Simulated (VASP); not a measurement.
Input of a VASP 6.6.1 run:

File POSCAR:

```
BN
1.0
    2.4759307732      0.0000000000      0.0000000000
   -1.2379653866      2.1442189476      0.0000000000
    0.0000000000      0.0000000000      6.9133520792
B N
2 2
Direct
    0.3333333333      0.6666666667      0.2500000000
    0.6666666667      0.3333333333      0.7500000000
    0.3333333333      0.6666666667      0.7500000000
    0.6666666667      0.3333333333      0.2500000000
```

INCAR.step1

```
SYSTEM = BN
  PREC = Accurate
  ENCUT = 660
  ISMEAR = 0
  SIGMA = 0.01
  LREAL = .FALSE.
  LASPH = .TRUE.
  NELM = 120
  NBANDS = 16
  GGA = PE
  ALGO = Normal
  EDIFF = 1E-5
  LWAVE = .TRUE.
  LCHARG = .FALSE.
  GGA_COMPAT = .FALSE.
```

Contents of INCAR.step2:

```
SYSTEM = BN
  PREC = Accurate
  ENCUT = 660
  EDIFF = 1E-6
  ISMEAR = 0
  SIGMA = 0.01
  LREAL = .FALSE.
  LASPH = .TRUE.
  NELM = 120
  ALGO = Normal
  ISIF = 2
  LWAVE = .FALSE.
  LCHARG = .TRUE.
  METAGGA = R2SCAN
  LMIXTAU = .TRUE.
  LELF = .TRUE.
  LVHAR = .TRUE.
  NBANDS = 16
  ISTART = 1
  GGA_COMPAT = .FALSE.
```

File KPOINTS:

```
Automatic mesh
0
G
  10 10 4
  0 0 0
```

Potentials or basis: VASP PAW PBE potentials, release 64 (B, N).

Command:

```console
$ cat potpaw_PBE.64/B/POTCAR potpaw_PBE.64/N/POTCAR > POTCAR
$ cp INCAR.step1 INCAR
$ mpirun -np 1 vasp_std > vasp.out
$ cp INCAR.step2 INCAR
$ mpirun -np 1 vasp_std > vasp.out
```

(1) Estimate the pressure.

(2) Predict the band gap on the k mesh.

Answers

(1) 7.9 GPa.

(2) 4.98 eV (least direct gap 5.51 eV).

Caveat: the cell differs from its parent crystal (in-plane strain -0.01); the stress differs along the axes, from -0 to 12 GPa; the PAW data sets were made with another functional, which shifts forces and pressure a little.

The r2SCAN single point behind this (4 atoms in its input) took 1.7 min (wall time) on one MPI rank of Intel Xeon (Emerald Rapids). The host was shared, so the time is rough.
